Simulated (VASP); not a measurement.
# Sn3Se in VASP: a series of runs

The runs below take Sn3Se through single point, relaxation of the atoms, with PBE+D3(BJ).

Program: VASP 6.6.1. These are calculated values, not measurements. Logs are shortened: lines on timing, memory, paths and dates and some standing lists are left out, and cuts for length are marked.

## 1. The cell of the first run

The typed cell holds 4 atoms: a = 4.742 Å, b = 4.742 Å, c = 4.742 Å, α = 90.00°, β = 90.00°, γ = 90.00°.

## 2. Single point, PBE+D3(BJ)

INCAR

```
ALGO = Normal ; EDIFF = 1E-6
ENCUT = 500 ; GGA = PE
GGA_COMPAT = False ; ISIF = 2
ISMEAR = 1 ; IVDW = 12
LASPH = True ; LCHARG = True
LELF = True ; LREAL = False
LVHAR = True ; LWAVE = False
NBANDS = 32 ; NELM = 120
PREC = Accurate ; SIGMA = 0.1
```

KPOINTS

```
k-points
0
Gamma
  4 4 4
```

POSCAR

```
Sn3Se
1.0
    4.7418790000      0.0000000000      0.0000000000
    0.0000000000      4.7418790000      0.0000000000
    0.0000000000      0.0000000000      4.7418790000
Sn Se
3 1
Direct
   -0.0003521727      0.4997833693      0.4898287779
    0.4923384177     -0.0027999758      0.4937249143
    0.5019400528      0.4951607402     -0.0085804942
   -0.0078516028     -0.0018263947     -0.0081600991
```

Potentials or basis: VASP PAW PBE potentials, release 64 (Sn_d, Se).

The run is started by

```
$ cat potpaw_PBE.64/Sn_d/POTCAR potpaw_PBE.64/Se/POTCAR > POTCAR
$ mpirun -np 1 vasp_std > vasp.out
```

OUTCAR:

```text
EDIFF = 1E-6
   ENCUT = 500
   GGA = PE
   ISIF = 2
   ISMEAR = 1
   IVDW = 12
   LASPH = True
   LREAL = False
   NELM = 120
   PREC = Accurate
 IVDW          = 12

 ion  position               nearest neighbor table
   1  1.000  0.500  0.490-   2 3.32   2 3.34   3 3.34   3 3.35   3 3.36   3 3.37   2 3.37   2 3.39

   2  0.492  0.997  0.494-   1 3.32   1 3.34   3 3.34   3 3.35   3 3.35   3 3.37   1 3.37   1 3.39

   3  0.502  0.495  0.991-   2 3.34   1 3.34   1 3.35   2 3.35   2 3.35   1 3.36   1 3.37   2 3.37

   4  0.992  0.998  0.992-

  LATTYP: Found a simple cubic cell.
 ALAT       =     4.7418790000

  Lattice vectors:

 A1 = (   4.7418790000,   0.0000000000,   0.0000000000)
 A2 = (   0.0000000000,   4.7418790000,   0.0000000000)
 A3 = (   0.0000000000,   0.0000000000,   4.7418790000)

Analysis of symmetry for initial positions (statically):
=====================================================================
 Subroutine PRICEL returns:
 Original cell was already a primitive cell.

 Routine SETGRP: Setting up the symmetry group for a
 simple cubic supercell.

 Subroutine GETGRP returns: Found  1 space group operations
 (whereof  1 operations were pure point group operations)
 out of a pool of 48 trial point group operations.

The static configuration has the point symmetry C_1 .

Analysis of symmetry for dynamics (positions and initial velocities):
=====================================================================
 Subroutine PRICEL returns:
 Original cell was already a primitive cell.

 Routine SETGRP: Setting up the symmetry group for a
 simple cubic supercell.

 Subroutine GETGRP returns: Found  1 space group operations
 (whereof  1 operations were pure point group operations)
 out of a pool of 48 trial point group operations.

The dynamic configuration has the point symmetry C_1 .

 Subroutine INISYM returns: Found  1 space group operations
 (whereof  1 operations are pure point group operations),
 and found     1 'primitive' translations

----------------------------------------------------------------------------------------

                                     Primitive cell

  volume of cell :     106.6231

  direct lattice vectors                    reciprocal lattice vectors
     4.741879000  0.000000000  0.000000000     0.210886866  0.000000000  0.000000000
     0.000000000  4.741879000  0.000000000     0.000000000  0.210886866  0.000000000
     0.000000000  0.000000000  4.741879000     0.000000000  0.000000000  0.210886866

  length of vectors
     4.741879000  4.741879000  4.741879000     0.210886866  0.210886866  0.210886866

  position of ions in fractional coordinates (direct lattice)
     0.999647827  0.499783369  0.489828778
     0.492338418  0.997200024  0.493724914
     0.501940053  0.495160740  0.991419506
     0.992148397  0.998173605  0.991839901

  ion indices of the primitive-cell ions
   primitive index   ion index
                 1           1
                 2           2
                 3           3
                 4           4

----------------------------------------------------------------------------------------

 KPOINTS: k-points

Automatic generation of k-mesh.
 Grid dimensions read from file:
 generate k-points for:    4    4    4

 Generating k-lattice:

  Cartesian coordinates                     Fractional coordinates (reciprocal lattice)
     0.052721716  0.000000000  0.000000000     0.250000000  0.000000000  0.000000000
     0.000000000  0.052721716  0.000000000     0.000000000  0.250000000  0.000000000
     0.000000000  0.000000000  0.052721716     0.000000000  0.000000000  0.250000000

  Length of vectors
     0.052721716  0.052721716  0.052721716

  Shift w.r.t. Gamma in fractional coordinates (k-lattice)
     0.000000000  0.000000000  0.000000000

 Subroutine IBZKPT returns following result:
 ===========================================

 Found     36 irreducible k-points:

 Following reciprocal coordinates:
            Coordinates               Weight
  0.000000  0.000000  0.000000      1.000000
  0.250000  0.000000  0.000000      2.000000
  0.000000  0.250000  0.000000      2.000000
  0.000000  0.000000  0.250000      2.000000
  0.500000  0.000000  0.000000      1.000000
  0.000000  0.500000  0.000000      1.000000
[... 16 lines left out ...]
  0.250000  0.250000  0.250000      2.000000
 -0.250000  0.250000  0.250000      2.000000
 [... further k-points ...]
   k-points           NKPTS =     36   k-points in BZ     NKDIM =     36   number of bands    NBANDS=     32
   number of dos      NEDOS =    301   number of ions     NIONS =      4
   total plane-waves  NPLWV =  46656
   dimension x,y,z NGX =    36 NGY =   36 NGZ =   36
   dimension x,y,z NGXF=    72 NGYF=   72 NGZF=   72
   ions per type =               3   1
   NGX,Y,Z   is equivalent  to a cutoff of  12.62, 12.62, 12.62 a.u.
   NGXF,Y,Z  is equivalent  to a cutoff of  25.24, 25.24, 25.24 a.u.
 SYSTEM =  unknown system
   PREC   = accura    normal or accurate (medium, high low for compatibility)
   ISTART =      0    job   : 0-new  1-cont  2-samecut
   ICHARG =      2    charge: 1-file 2-atom 10-const
   ISPIN  =      1    spin polarized calculation?
   LNONCOLLINEAR =      F non collinear calculations
   LSORBIT =      F    spin-orbit coupling
   LASPH  =      T    aspherical Exc in radial PAW
   ENCUT  =  500.0 eV  36.75 Ry    6.06 a.u.   8.65  8.65  8.65*2*pi/ulx,y,z
   NELM   =    120;   NELMIN=  2; NELMDL= -5     # of ELM steps
   EDIFF  = 0.1E-05   stopping-criterion for ELM
   LREAL  =      F    real-space projection
   EDIFFG = 0.1E-04   stopping-criterion for IOM
   NSW    =      0    number of steps for IOM
   IBRION =     -1    ionic relax: 0-MD 1-quasi-New 2-CG
   NFREE  =      0    steps in history (QN), initial steepest desc. (CG)
   ISIF   =      2    stress and relaxation
   ISYM   =      2    0-nonsym 1-usesym 2-fastsym
   POTIM  = 0.5000    time-step for ionic-motion
   TEBEG  =    0.0;   TEEND  =   0.0 temperature during run
   PSTRESS=    0.0 pullay stress
   NELECT =      48.0000    total number of electrons
   NUPDOWN=      -1.0000    fix difference up-down
   EMIN   =  10.00;   EMAX   =-10.00  energy-range for DOS
   EFERMI =   0.00;   METHOD = LEGACY
   ISMEAR =     1;   SIGMA  =   0.10  broadening in eV -4-tet -1-fermi 0-gaus
   EFERMI_NEDOS =   21; number of points for ismear=-14 and -15
   IALGO  =     38    algorithm
   IMIX   =      4    mixing-type and parameters
     AMIX     =   0.40;   BMIX     =  1.00
     AMIX_MAG =   1.60;   BMIX_MAG =  1.00
  volume/ion in A,a.u.               =      26.66       179.88
  Fermi-wavevector in a.u.,A,eV,Ry     =   1.254695  2.371029 21.419096  1.574259
  Thomas-Fermi vector in A             =   2.388487
   LORBIT       =      0    0 simple, 1 ext, 2 COOP (PROOUT), +10 PAW based schemes
   GGA     = PE    functional components
   LHFCALC =     F    Hartree Fock is set to
   AEXX    =    0.0000 exact exchange contribution
   IVDW    =    12    specifies the selected vdW correction
   LEPSILON=     F    determine dielectric tensor
   LRPA    =     F    only Hartree local field effects (RPA)
 non-spin polarized calculation
 Methfessel and Paxton  Order N= 1 SIGMA  =   0.10
  energy-cutoff  :      500.00
  volume of cell :      106.62
 maximum number of plane-waves:      2730
 NGX is ok and might be reduce to    36
   NGX = 17   NGY = 17   NGZ = 17

 number of electron      48.0000003 magnetization

 Free energy of the ion-electron system (eV)
  ---------------------------------------------------
  ext. energy  EPLUGINS =         0.00000000
  ---------------------------------------------------
  free energy    TOTEN  =       -14.88695118 eV

  energy without entropy =      -14.88178819  energy(sigma->0) =      -14.88523018

 E-fermi :   7.2244     XC(G=0): -10.1715

 val. band max:        7.2044286021   @ k =   0.0000   0.0000   0.0000
 cond. band min:       7.2266603546   @ k =   0.5000   0.0000   0.2500
 fundamental gap:      0.0222317525
 Fermi energy:         7.2244258819

 k-point     1 :       0.0000    0.0000    0.0000
  band No.  band energies     occupation
      1     -14.5830      2.00000
      2     -14.5825      2.00000
      3     -14.5811      2.00000
      4     -14.5623      2.00000
      5     -14.5593      2.00000
      6     -14.5282      2.00000
[... 24 lines left out ...]
     31      12.6848      0.00000
     32      12.8889      0.00000

 k-point     2 :       0.2500    0.0000    0.0000
  band No.  band energies     occupation
      1     -14.5767      2.00000
      2     -14.5601      2.00000
      3     -14.5535      2.00000
      4     -14.5524      2.00000
      5     -14.5421      2.00000
      6     -14.5082      2.00000
[... 24 lines left out ...]
     31      12.4046      0.00000
     32      12.6961      0.00000

 k-point     3 :       0.0000    0.2500    0.0000
  band No.  band energies     occupation
      1     -14.5773      2.00000
      2     -14.5596      2.00000
      3     -14.5529      2.00000
      4     -14.5523      2.00000
      5     -14.5429      2.00000
      6     -14.5082      2.00000
[... 24 lines left out ...]
     31      12.3969      0.00000
     32      12.7107      0.00000

 k-point     4 :       0.0000    0.0000    0.2500
  band No.  band energies     occupation
      1     -14.5750      2.00000
      2     -14.5574      2.00000
      3     -14.5535      2.00000
      4     -14.5528      2.00000
      5     -14.5453      2.00000
      6     -14.5079      2.00000
[... 654 lines left out ...]
     31      12.7762      0.00000
     32      14.6766      0.00000

 k-point    23 :       0.2500    0.2500    0.2500
  band No.  band energies     occupation
      1     -14.5597      2.00000
      2     -14.5571      2.00000
      3     -14.5519      2.00000
      4     -14.5210      2.00000
      5     -14.5052      2.00000
      6     -14.5043      2.00000
[... 24 lines left out ...]
     31      12.9007      0.00000
     32      13.3360      0.00000

 k-point    24 :      -0.2500    0.2500    0.2500
  band No.  band energies     occupation
      1     -14.5595      2.00000
      2     -14.5573      2.00000
      3     -14.5518      2.00000
      4     -14.5207      2.00000
      5     -14.5054      2.00000
      6     -14.5046      2.00000
[... 24 lines left out ...]
     31      12.9005      0.00000
     32      13.3349      0.00000

 [... further k-points ...]

------------------------ aborting loop because EDIFF is reached ----------------------------------------

 Edisp (eV)   -1.50624

 E8    (eV) :    -0.6999

  FORCE on cell =-STRESS in cart. coord.  units (eV):
  Direction    XX          YY          ZZ          XY          YZ          ZX
  --------------------------------------------------------------------------------------
  -------------------------------------------------------------------------------------
  Total      -1.37830    -1.33545    -1.37705     0.00195    -0.00074    -0.00592
  in kB     -20.71103   -20.06721   -20.69234     0.02933    -0.01118    -0.08901
  external pressure =      -20.49 kB  Pullay stress =        0.00 kB

 VOLUME and BASIS-vectors are now :
 -----------------------------------------------------------------------------
  energy-cutoff  :      500.00
  volume of cell :      106.62
      direct lattice vectors                 reciprocal lattice vectors
     4.741879000  0.000000000  0.000000000     0.210886866  0.000000000  0.000000000
     0.000000000  4.741879000  0.000000000     0.000000000  0.210886866  0.000000000
     0.000000000  0.000000000  4.741879000     0.000000000  0.000000000  0.210886866

 POSITION                                       TOTAL-FORCE (eV/Angst)
 -----------------------------------------------------------------------------------
      4.74021      2.36991      2.32271         0.002167     -0.001035      0.000544
      2.33461      4.72860      2.34118        -0.002926      0.000244     -0.000139
      2.38014      2.34799      4.70119        -0.001610      0.000897     -0.000280
      4.70465      4.73322      4.70318         0.002369     -0.000105     -0.000125
 -----------------------------------------------------------------------------------
    total drift:                                0.000267     -0.000276     -0.000228

  FREE ENERGIE OF THE ION-ELECTRON SYSTEM (eV)
  ---------------------------------------------------
  free  energy   TOTEN  =       -16.3931863077 eV

  energy  without entropy=      -16.3880233177  energy(sigma->0) =      -16.39146531
```

It took 72 s on 1 thread of Intel Xeon Platinum 8488C (Sapphire Rapids), shared host; peak memory 0.26 GiB.

Results:

```
Free energy                : -16.3932 eV
Pressure                   : -2.0 GPa
Band gap on the k mesh     : zero (bands 24 and 25 overlap by 2.40 eV)
Dispersion energy per atom : -0.377 eV
```

Forces in eV/Å, atoms in the order of the input:
```
Sn   0.002 -0.001  0.001
Sn  -0.003  0.000  0.000
Sn  -0.002  0.001  0.000
Se   0.002  0.000  0.000
```

Levels at points of the mesh, in eV from the Fermi level:
```
           k point  band 20  band 21  band 22  band 23  band 24  band 25  band 26  band 27  band 28  band 29
(0.00, 0.00, 0.00)    -4.28    -4.28    -4.27    -0.02    -0.02    -0.02     2.30     2.30     2.30     4.23
(0.50, 0.00, 0.00)    -3.21    -3.20    -1.85    -1.76    -1.76    -0.12     1.89     2.17     2.21     2.22
(0.00, 0.50, 0.00)    -3.21    -3.20    -1.91    -1.77    -1.70    -0.11     1.89     2.14     2.21     2.24
(0.00, 0.00, 0.50)    -3.21    -3.20    -1.85    -1.77    -1.75    -0.12     1.89     2.17     2.21     2.21
(0.50, 0.50, 0.00)    -2.52    -2.33    -1.99    -1.99    -0.64     0.07     0.10     0.13     3.17     3.18
(0.00, 0.50, 0.50)    -2.54    -2.32    -1.99    -1.99    -0.63     0.07     0.10     0.13     3.17     3.18
(0.50, 0.00, 0.50)    -2.53    -2.34    -1.99    -1.99    -0.64     0.03     0.10     0.17     3.17     3.18
(0.50, 0.50, 0.50)    -5.20    -5.20    -5.20    -4.70     2.01     2.01     2.01     5.88     5.88     6.11
```

Caveat: spin-orbit coupling is left out, which moves the levels of the heavy elements.

(Part 1 of 2 ends here.)
